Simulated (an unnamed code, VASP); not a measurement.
One calculation of CaLa3, two programs

INCAR

```
SYSTEM = CaLa3
  PREC = Accurate
  ENCUT = 530
  EDIFF = 1E-6
  ISMEAR = 0
  SIGMA = 0.1
  LREAL = .False.
  LASPH = .True.
  NELM = 300
  ALGO = All
  ISIF = 2
  LWAVE = .False.
  LCHARG = .False.
  GGA = PE
  NBANDS = 30
  GGA_COMPAT = .False.
  LMAXMIX = 6
  ISEARCH = 1
  KPAR = 4
```

Contents of KPOINTS:

```
regular mesh
0
Gamma
  4 4 4
  0 0 0
```

Contents of POSCAR:

```
CaLa3
1.0
    0.0000000000      4.0617305500      4.0617305500
    4.0617305500      0.0000000000      4.0617305500
    4.0617305500      4.0617305500      0.0000000000
Ca La
1 3
Direct
    0.5000000000      0.5000000000      0.5000000000
    0.2500000000      0.2500000000      0.2500000000
    0.7500000000      0.7500000000      0.7500000000
    0.0000000000      0.0000000000      0.0000000000
```

Input for the unnamed code:

```yaml
crystal:
  lattice:
    - [0.0, 4.06173055, 4.06173055]
    - [4.06173055, 0.0, 4.06173055]
    - [4.06173055, 4.06173055, 0.0]
  atoms:
    - { symbol: Ca, position: [0.5, 0.5, 0.5] }
    - { symbol: La, position: [0.25, 0.25, 0.25] }
    - { symbol: La, position: [0.75, 0.75, 0.75] }
    - { symbol: La, position: [0.0, 0.0, 0.0] }
basis:
  ecutwfc: 420
kpoints:
  mp_grid: { grid: [4, 4, 4] }
hamiltonian:
  xc: pbe
scf:
  occupations: { method: gaussian, width: 0.1 }
  lower_state_search: "off"
output:
  forces: true
  stress: true
  eigenvalues: true
```

Alike in both runs: task single point; functional PBE; k mesh 4 × 4 × 4; occupations gaussian, width 0.1 eV; no spin polarisation.

|  | VASP | unnamed code |
| --- | --- | --- |
| version | VASP 6.6.1 | unnamed code |
| potentials or method | VASP PAW PBE potentials, release 64 (Ca_sv, La) | scalar-relativistic, plane waves, PAW |
| plane-wave cutoff (eV) | 530 | 420 |
| valence electrons in the cell | 43 | 43 |

|  | VASP | unnamed code | unnamed code less VASP |
| --- | --- | --- | --- |
| gap on the k mesh at the Fermi level (eV) | none | none | - |
| pressure (GPa) | 4.4 | 4.3 | -0.07 |

A gap of «none» marks a metal or a gap that the smearing closes.

Spin-orbit coupling is off throughout.

Cost of the runs:

- unnamed code: 1.6 s of wall time on 1 thread of an Intel Xeon Gold 6455B (Sapphire Rapids), started by `dft run input.yaml --threads 1 --pin off --max-ram 2560MiB --backend cpu --events-out ev --progress --plain --runs-dir out`.

Each time is that of a single run on a shared host, so it is rough. A time includes anything else that the run computed. The unnamed code was a development build.
